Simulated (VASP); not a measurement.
# C (P-1) in VASP: a series of runs

Runs on C. Level: PBEsol. Tasks: single point.

All numbers are computed with VASP 6.6.1; they aren't measurements. Logs are shortened: lines on timing, memory, paths and dates and some standing lists are left out, and cuts for length are marked.

## 1. The cell of the first run

The typed cell holds 10 atoms: a = 2.459 Å, b = 3.891 Å, c = 10.514 Å, α = 87.25°, β = 85.54°, γ = 108.29°.

## 2. Single point, PBEsol (the part above a cut slid along it)

The input, INCAR:

```
SYSTEM = C
  PREC = Accurate
  ENCUT = 520
  EDIFF = 1E-7
  ISMEAR = 0
  SIGMA = 0.05
  LREAL = .FALSE.
  LASPH = .TRUE.
  NELM = 80
  ALGO = Normal
  ISIF = 2
  LWAVE = .FALSE.
  LCHARG = .FALSE.
  GGA = PS
  NBANDS = 31
```

The input, KPOINTS:

```
regular mesh
0
G
  11 7 3
  0 0 0
```

The input, POSCAR:

```
C
1.0
   -2.1294220588     -1.2294315772      0.0088643343
    1.3950280734      0.0000000000     -3.6324024213
    4.5036421127     -9.4256420917      1.1901173603
C
10
Direct
    0.7888674466      0.1221826948      0.0666694635
    0.2555341133      0.1888493615      0.2666694635
   -0.2777992201      0.2555160281      0.4666694635
    0.1888674466      0.3221826948      0.6666694635
   -0.3444658867      0.3888493615      0.8666694635
    0.1444658867     -0.5888493615      0.9333305365
    0.2777992201      0.1444839719      0.1333305365
    0.7444658867      0.2111506385      0.3333305365
    0.2111325534      0.2778173052      0.5333305365
   -0.3222007799      0.3444839719      0.7333305365
```

Potentials or basis: VASP PAW PBE potentials, release 64 (C).

Command:

```console
$ cat potpaw_PBE.64/C/POTCAR > POTCAR
$ mpirun -np 1 vasp_std > vasp.out
```

OUTCAR:

```text
SYSTEM = C
   PREC = Accurate
   ENCUT = 520
   EDIFF = 1E-7
   ISMEAR = 0
   LREAL = .FALSE.
   LASPH = .TRUE.
   NELM = 80
   ISIF = 2
   GGA = PS

 ion  position               nearest neighbor table
   1  0.789  0.122  0.067-   7 1.42   7 1.42   6 1.74
   2  0.256  0.189  0.267-   8 1.42   8 1.42   7 1.42
   3  0.722  0.256  0.467-   9 1.42   9 1.42   8 1.42
   4  0.189  0.322  0.667-  10 1.42  10 1.42   9 1.42
   5  0.656  0.389  0.867-   6 1.42   6 1.42  10 1.42
   6  0.144  0.411  0.933-   5 1.42   5 1.42   1 1.74
   7  0.278  0.144  0.133-   1 1.42   1 1.42   2 1.42
   8  0.744  0.211  0.333-   2 1.42   2 1.42   3 1.42
   9  0.211  0.278  0.533-   3 1.42   3 1.42   4 1.42
  10  0.678  0.344  0.733-   4 1.42   4 1.42   5 1.42

  LATTYP: Found a triclinic cell.
 ALAT       =     2.4588653652
 B/A-ratio  =     2.1207350769
 C/A-ratio  =     4.9777623295
 COS(alpha) =     0.0000508303
 COS(beta)  =     0.3687514300
 COS(gamma) =     0.7057259565

  Lattice vectors:

 A1 = (   2.1294220588,   1.2294315772,  -0.0088643343)
 A2 = (   3.5244501322,   1.2294315772,  -3.6412667556)
 A3 = (  -1.6398260685,  11.8845052461,   2.4245563924)

Analysis of symmetry for initial positions (statically):
=====================================================================
 Subroutine PRICEL returns:
 Original cell was already a primitive cell.

 Routine SETGRP: Setting up the symmetry group for a
 triclinic supercell.

 Subroutine GETGRP returns: Found  2 space group operations
 (whereof  1 operations were pure point group operations)
 out of a pool of  2 trial point group operations.

The static configuration has the point symmetry C_1 .
 The point group associated with its full space group is S_2 .

Analysis of symmetry for dynamics (positions and initial velocities):
=====================================================================
 Subroutine PRICEL returns:
 Original cell was already a primitive cell.

 Routine SETGRP: Setting up the symmetry group for a
 triclinic supercell.

 Subroutine GETGRP returns: Found  2 space group operations
 (whereof  1 operations were pure point group operations)
 out of a pool of  2 trial point group operations.

The dynamic configuration has the point symmetry C_1 .
 The point group associated with its full space group is S_2 .

 Subroutine INISYM returns: Found  2 space group operations
[... 119 lines left out ...]
   ISIF   =      2    stress and relaxation
   ISYM   =      2    0-nonsym 1-usesym 2-fastsym
   POTIM  = 0.5000    time-step for ionic-motion
   TEBEG  =    0.0;   TEEND  =   0.0 temperature during run
   PSTRESS=    0.0 pullay stress
   NELECT =      40.0000    total number of electrons
   NUPDOWN=      -1.0000    fix difference up-down
   EMIN   =  10.00;   EMAX   =-10.00  energy-range for DOS
   EFERMI =   0.00;   METHOD = LEGACY
   ISMEAR =     0;   SIGMA  =   0.05  broadening in eV -4-tet -1-fermi 0-gaus
   EFERMI_NEDOS =   21; number of points for ismear=-14 and -15
   IALGO  =     38    algorithm
   IMIX   =      4    mixing-type and parameters
     AMIX     =   0.40;   BMIX     =  1.00
     AMIX_MAG =   1.60;   BMIX_MAG =  1.00
  volume/ion in A,a.u.               =       9.49        64.07
  Fermi-wavevector in a.u.,A,eV,Ry     =   1.227269  2.319202 20.492948  1.506189
  Thomas-Fermi vector in A             =   2.362239
   LORBIT       =      0    0 simple, 1 ext, 2 COOP (PROOUT), +10 PAW based schemes
   GGA     = PS    functional components
   LHFCALC =     F    Hartree Fock is set to
   AEXX    =    0.0000 exact exchange contribution
   IVDW    =     0    specifies the selected vdW correction
   LEPSILON=     F    determine dielectric tensor
   LRPA    =     F    only Hartree local field effects (RPA)
 non-spin polarized calculation
 Gauss-broadening in eV      SIGMA  =   0.05
  energy-cutoff  :      520.00
  volume of cell :       94.94
 maximum number of plane-waves:      2589
   NGX =  9   NGY = 15   NGZ = 39

 number of electron      40.0000002 magnetization

 Free energy of the ion-electron system (eV)
  ---------------------------------------------------
  ext. energy  EPLUGINS =         0.00000000
  ---------------------------------------------------
  free energy    TOTEN  =       -93.21856696 eV

  energy without entropy =      -93.21844340  energy(sigma->0) =      -93.21850518

 E-fermi :   3.8001     XC(G=0): -10.0994

 val. band max:        3.7410731302   @ k =  -0.3636  -0.4286   0.3333
 cond. band min:       3.8588841879   @ k =  -0.3636   0.2857   0.3333
 fundamental gap:      0.1178110577
 Fermi energy:         3.8001118981

 k-point     1 :       0.0000    0.0000    0.0000
  band No.  band energies     occupation
      1     -15.5687      2.00000
      2     -14.7129      2.00000
      3     -14.3501      2.00000
      4     -11.9528      2.00000
      5     -11.5296      2.00000
      6      -7.5091      2.00000
[... 805 lines left out ...]
     30      13.0495      0.00000
     31      13.8870      0.00000

 [... further k-points ...]

------------------------ aborting loop because EDIFF is reached ----------------------------------------

  FORCE on cell =-STRESS in cart. coord.  units (eV):
  Direction    XX          YY          ZZ          XY          YZ          ZX
  --------------------------------------------------------------------------------------
  -------------------------------------------------------------------------------------
  Total       -3.1985857      5.4049175     -4.3512681      2.1805865     -1.8534720     -3.4850425
  in kB      -53.9763329     91.2083191    -73.4279212     36.7975326    -31.2774549    -58.8103101
  external PRESSURE =     -12.0653117 kB  Pullay stress =       0.0000000 kB

 VOLUME and BASIS-vectors are now :
 -----------------------------------------------------------------------------
  energy-cutoff  :      520.00
  volume of cell :       94.94
      direct lattice vectors                 reciprocal lattice vectors
    -2.129422059 -1.229431577  0.008864334    -0.360611610 -0.189789605 -0.138493278
     1.395028073  0.000000000 -3.632402421     0.014530915 -0.027112801 -0.269719280
     4.503642113 -9.425642092  1.190117360     0.047036297 -0.081338402  0.018064341

 POSITION                                       TOTAL-FORCE (eV/Angst)
 -----------------------------------------------------------------------------------
     -1.20913     -1.59826     -0.35748        -2.935029     -1.002615     -5.073409
      0.92029     -2.82769     -0.36634        -0.231016     -0.292357      0.850929
      0.92029     -5.28656     -0.36634        -0.073814      0.016711     -0.116709
      3.04972     -6.51599     -0.37521        -0.071833      0.034156      0.052146
      3.04972     -8.97485     -0.37521        -0.299301      0.056825     -0.889120
      4.46932     -8.97485     -0.38141         2.935029      1.002615      5.073409
      0.21048     -1.59826     -0.36368         0.299301     -0.056825      0.889120
      0.21048     -4.05712     -0.36368         0.071833     -0.034156     -0.052146
      2.33990     -5.28656     -0.37255         0.073814     -0.016711      0.116709
      2.33990     -7.74542     -0.37255         0.231016      0.292357     -0.850929
 -----------------------------------------------------------------------------------
    total drift:                               -0.000001      0.000000     -0.000001

  FREE ENERGIE OF THE ION-ELECTRON SYSTEM (eV)
  ---------------------------------------------------
  free  energy   TOTEN  =       -93.2185669621 eV

  energy  without entropy=      -93.2184433969  energy(sigma->0) =      -93.21850518
```

OSZICAR:

```text
N       E                     dE             d eps       ncg     rms          rms(c)
DAV:   1     0.133961719240E+03    0.13396E+03   -0.20308E+04  7192   0.119E+03
DAV:   2    -0.874549771463E+02   -0.22142E+03   -0.21391E+03  9218   0.251E+02
DAV:   3    -0.987743301018E+02   -0.11319E+02   -0.11240E+02  9241   0.558E+01
DAV:   4    -0.989346346413E+02   -0.16030E+00   -0.16008E+00  9807   0.739E+00
DAV:   5    -0.989380897880E+02   -0.34551E-02   -0.34543E-02  9421   0.102E+00    0.140E+01
DAV:   6    -0.945696762679E+02    0.43684E+01   -0.44559E+00  8891   0.955E+00    0.811E+00
DAV:   7    -0.931965453111E+02    0.13731E+01   -0.43584E+00  9088   0.961E+00    0.209E+00
DAV:   8    -0.932161472918E+02   -0.19602E-01   -0.16927E-01  8702   0.190E+00    0.739E-01
DAV:   9    -0.932178548724E+02   -0.17076E-02   -0.97421E-03  9400   0.533E-01    0.862E-02
DAV:  10    -0.932183468004E+02   -0.49193E-03   -0.45530E-04  9202   0.119E-01    0.445E-02
DAV:  11    -0.932185475396E+02   -0.20074E-03   -0.17272E-04  8850   0.673E-02    0.108E-02
DAV:  12    -0.932185651140E+02   -0.17574E-04   -0.16887E-05  9440   0.221E-02    0.450E-03
DAV:  13    -0.932185669704E+02   -0.18564E-05   -0.30559E-06  8879   0.925E-03    0.137E-03
DAV:  14    -0.932185669621E+02    0.82391E-08   -0.11461E-07  7680   0.182E-03
   1 F= -.93218567E+02 E0= -.93218505E+02  d E =-.123565E-03
```

stdout:

```text
POSCAR found type information on POSCAR C
 POSCAR found :  1 types and      10 ions
 scaLAPACK will be used
 -----------------------------------------------------------------------------
|                                                                             |
|                                                                             |
|     You enforced a specific xc type in the INCAR file but a different       |
|     I HOPE YOU KNOW WHAT YOU ARE DOING!                                     |
|                                                                             |
 -----------------------------------------------------------------------------

 LDA part: xc-table for (Slater+PW92), standard interpolation
 POSCAR, INCAR and KPOINTS ok, starting setup
 FFT: planning ... GRIDC
 FFT: planning ... GRID_SOFT
 FFT: planning ... GRID
 WAVECAR not read
 entering main loop
```

Wall time 2.5 min (1 thread of Intel Xeon 6975P-C (Granite Rapids), shared host); peak memory 0.33 GiB.

Results:

```
Free energy   : -93.2186 eV
Pressure      : -1.2 GPa
Largest force : 5.946 eV/Å
```

Forces on the atoms (eV/Å):
```
C   -2.935 -1.003 -5.073
C   -0.231 -0.292  0.851
C   -0.074  0.017 -0.117
C   -0.072  0.034  0.052
C   -0.299  0.057 -0.889
C    2.935  1.003  5.073
C    0.299 -0.057  0.889
C    0.072 -0.034 -0.052
C    0.074 -0.017  0.117
C    0.231  0.292 -0.851
```

Caveat: the cell differs from its parent crystal (the part above a cut slid along it); the stress differs along the axes, from -7 to 9 GPa; this functional lacks dispersion, which binds layers or chains, so the pressure and a relaxed spacing across them are unreliable; the PAW data sets were made with another functional, which shifts forces and pressure a little.

## 3. Single point, PBEsol (the part above a cut slid along it)

The input, INCAR:

```
PREC = Accurate
ENCUT = 520
EDIFF = 1E-6
ISMEAR = 0
SIGMA = 0.05
LREAL = F
LASPH = T
NELM = 100
ALGO = Fast
ISIF = 2
LWAVE = F
LCHARG = T
GGA = PS
LELF = T
LVHAR = T
NBANDS = 31
```

The input, KPOINTS:

```
Automatic mesh
0
Gamma
  11 7 3
```

The input, POSCAR:

```
C
1.0
   -2.1294220588     -1.2294315772      0.0088643343
    1.3950280734      0.0000000000     -3.6324024213
    5.6907521397     -8.6060210402      1.7896082076
C
10
Direct
    0.8333137556      0.1332942720      0.0666694635
    0.4333137556      0.2332942720      0.2666694635
    0.0333137556      0.3332942720      0.4666694635
    0.6333137556      0.4332942720      0.6666694635
    0.2333137556      0.5332942720      0.8666694635
    0.7666862444     -0.4332942720      0.9333305365
    0.3666862444      0.1667057280      0.1333305365
    0.9666862444      0.2667057280      0.3333305365
    0.5666862444      0.3667057279      0.5333305365
    0.1666862444      0.4667057279      0.7333305365
```

Potentials or basis: VASP PAW PBE potentials, release 64 (C).

Command:

```console
$ cat potpaw_PBE.64/C/POTCAR > POTCAR
$ mpirun -np 1 vasp_std > vasp.out
```

Run time: 4.8 min. Hardware: 1 thread of Oxide Virtual Turin-like, shared host; peak memory 0.3 GiB.

The run converged. Its results:

| Item | Value |
| --- | --- |
| Free energy | -91.3565 eV |
| Pressure | -2.3 GPa |
| Largest force | 1.258 eV/Å |
| Band gap on the k mesh | zero (bands 20 and 21 overlap by 0.14 eV) |

Forces in eV/Å, atoms in the order of the input:
```
C    0.907  0.165 -0.855
C    0.194 -0.137  0.156
C   -0.068  0.129 -0.016
C   -0.056  0.105 -0.011
C    0.465 -0.710 -0.259
C   -0.907 -0.165  0.855
C   -0.465  0.710  0.259
C    0.056 -0.105  0.011
C    0.068 -0.129  0.016
C   -0.194  0.137 -0.156
```

Stress tensor (GPa, compression positive):
```
 2.21 -0.02  7.09
-0.02 -1.56  1.77
 7.09  1.77 -7.49
```

Levels at points of the mesh, in eV from the Fermi level:
| k point | band 17 | band 18 | band 19 | band 20 | band 21 | band 22 | band 23 | band 24 |
| --- | --- | --- | --- | --- | --- | --- | --- | --- |
| (0.00, 0.00, 0.00) | -3.75 | -3.07 | -1.99 | -1.25 | 0.87 | 2.42 | 4.08 | 5.13 |

Caveat: the cell differs from its parent crystal (the part above a cut slid along it); the stress differs along the axes, from -7 to 2 GPa; the PAW data sets were made with another functional, which shifts forces and pressure a little.

(Continued in part 2 of 3.)

The gap in the log of VASP goes by the Fermi energy; the results here count the filled bands.